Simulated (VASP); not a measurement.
The system is PbS.

```
CELL_PARAMETERS angstrom
2.11266 1.21975 3.45192
-2.11266 1.21975 3.45192
0.00000 -2.43949 3.45192
ATOMIC_POSITIONS crystal
Pb 0.98057 0.98057 0.98057
S 0.47504 0.47504 0.47504
```

Base run:

- Program: VASP 6.6.1
- Functional: BLYP
- Potentials or basis: VASP PAW PBE potentials, release 64 (Pb_d, S)
- Cutoff: 500 eV
- k mesh: 7 × 7 × 7
- Occupations: gaussian, width 0.01 eV
- Spin: no spin polarisation

Its results: pressure 4.4 GPa; largest force 0.029 eV/Å.

Task: The run is repeated on the same cell with these changes: functional from BLYP to PBEsol. What comes out?

Result: Pressure -2.1 GPa; largest force 0.010 eV/Å.

PBEsol binds more tightly than BLYP, so the same cell stands under less pressure.

Caveats: the PAW data sets were made with another functional, which shifts forces and pressure a little; the cell stands under pressure (at least some runs).

Wall time of the runs with 2 atoms in the input: PBEsol single point, 29 s; BLYP single point, 43 s. They ran on one MPI rank of AMD EPYC 7R43 (Zen 3). The times give a sense of scale, and aren't a controlled comparison. The hosts were shared with other jobs, which can slow a run.
